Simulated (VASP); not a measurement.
Runs of VASP 6.6.1 on CuH3. The structure is that of space group Pm-3m (No. 221), or close to it. The cells are those of the table. 

```csv
task,cell,k mesh,cutoff (eV),gap on the mesh (eV),pressure (GPa)
relaxation of cell and atoms,"relaxed from a = 3.105, b = 3.105, c = 3.073 Å, 4 atoms",6 × 6 × 6,600,none,1.0
single point,"a = 2.785, b = 2.785, c = 2.744 Å, 4 atoms",16 × 16 × 16,520,none,0.1
single point,"a = 3.105, b = 3.105, c = 3.073 Å, 4 atoms",6 × 6 × 6,520,none,-21.9
relaxation of cell and atoms,"relaxed from a = 2.799, b = 2.799, c = 2.721 Å, 4 atoms",16 × 16 × 16,600,none,0.1
single point,"a = 2.799, b = 2.799, c = 2.721 Å, 4 atoms",6 × 6 × 6,520,none,(a)
```

Alike in all rows: level PBE; potentials or basis VASP PAW PBE potentials, release 64 (Cu, H); no spin polarisation; smearing gaussian 0.1 eV.

Q: Estimate the missing entries.

A: (a) -0.6.

Caveats: some runs use coarse meshes; the cell stands under tension (at least some runs).

A gap of «none» marks levels without a gap at the run's occupations.

Wall times with 4 atoms in the input: PBE single point (3 runs), 7 to 32 s each; PBE cell relaxation (2 runs), 26 s to 10 min each. They ran on one MPI rank of Intel Xeon 6975P-C (Granite Rapids) or virtual AMD Turin. The times give a sense of scale, and aren't a controlled comparison. The hosts were shared, so the times are rough.
